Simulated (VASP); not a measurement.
**Cs2HgPdBr6: single point with r2SCAN**

The system is Cs2HgPdBr6.

```
Pd Hg Br Cs
1.0
     0.00000    7.72909    0.00000
     7.72909    0.00000    0.00000
     3.86455    3.86455   -5.65434
Pd Hg Br Cs
1 1 6 2
Direct
  0.00000 0.00000 0.00000
  0.50000 0.50000 0.00000
  0.28800 0.28800 0.42400
  0.71200 0.71200 0.57600
  0.21800 0.21800 0.00000
  0.21800 0.78200 0.00000
  0.78200 0.78200 0.00000
  0.78200 0.21800 0.00000
  0.75000 0.25000 0.50000
  0.25000 0.75000 0.50000
```

* Program: VASP 6.6.1
* Task: single point
* Functional: r2SCAN
* Potentials or basis: VASP PAW PBE potentials, release 64 (Pd, Hg, Br, Cs_sv)
* Cutoff: 550 eV
* k mesh: 3 × 3 × 3
* Occupations: fermi-dirac, width 0.0138 eV
* Spin: no spin polarisation

```yaml
Pressure: 2.6 GPa
Largest_force: 1.097 eV/Å
Band_gap_on_the_k_mesh: 1.89 eV (least direct gap 1.94 eV)
```

Forces on the atoms (eV/Å):
```
Pd   0.000  0.000  0.000
Hg   0.000  0.000  0.000
Br   0.000  0.000 -1.097
Br   0.000  0.000  1.097
Br   0.552  0.552  0.000
Br  -0.552  0.552  0.000
Br  -0.552 -0.552  0.000
Br   0.552 -0.552  0.000
Cs   0.000  0.000  0.000
Cs   0.000  0.000  0.000
```

Stress tensor (GPa, compression positive):
```
2.73 0.00 0.00
0.00 2.73 0.00
0.00 0.00 2.25
```

Levels at points of the mesh, in eV from the valence-band top:
| k point | band 39 | band 40 | band 41 | band 42 | band 43 | band 44 |
| --- | --- | --- | --- | --- | --- | --- |
| (0.00, 0.00, 0.00) | -0.08 | -0.02 | -0.02 | 2.60 | 2.77 | 5.14 |

Wall time 9.8 min on 1 thread of Intel(R) Xeon(R) Processor (Emerald Rapids), on a shared host, peak memory 0.64 GiB.

Caveat: the PAW data sets were made with another functional, which shifts forces and pressure a little; spin-orbit coupling is left out, which moves the levels of the heavy elements. A k mesh can miss the band edges.
